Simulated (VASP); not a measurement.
Input of a VASP 6.6.1 run:

The input INCAR:

```
SYSTEM = Si
ALGO     = Normal         ! electronic algorithm
EDIFF    = 1E-6           ! SCF threshold, eV
ENCUT    = 500            ! plane-wave cutoff, eV
GGA      = CA             ! functional
GGA_COMPAT= .FALSE.      
ISIF     = 2              ! what is computed and relaxed
ISMEAR   = -1             ! smearing method
LASPH    = .TRUE.         ! aspherical terms in the spheres
LCHARG   = .TRUE.         ! write CHGCAR
LELF     = .TRUE.         ! ELF
LREAL    = .FALSE.        ! projectors in reciprocal space
LVHAR    = .TRUE.       
LWAVE    = .FALSE.        ! write WAVECAR
NBANDS   = 8              ! bands
NELM     = 120            ! most SCF steps
PREC     = Accurate       ! precision mode
SIGMA    = 0.05           ! smearing width, eV
```

File KPOINTS:

```
k-points
0
G
  11 11 11
  0 0 0
```

Contents of POSCAR:

```
Si
1.0
   -1.5210708701      1.5210708701      1.5210708701
    1.5210708701     -1.5210708701      1.5210708701
    1.5210708701      1.5210708701     -1.5210708701
Si
1
Direct
    0.0000000000      0.0000000000      0.0000000000
```

Potentials or basis: VASP PAW LDA potentials, release 64 (Si).

The run is started by

```console
$ cat potpaw_LDA.64/Si/POTCAR > POTCAR
$ mpirun -np 1 vasp_std > vasp.out
```

(1) Estimate the pressure.

(2) Estimate the band gap on the k mesh.

## Answers

(1) 0.1 GPa.

(2) zero (bands 2 and 3 overlap by 15.75 eV).

Timing: the LDA single point behind this took 5.5 s of wall time on one MPI rank of AMD EPYC 7R43 (Zen 3). The host was shared with other jobs.
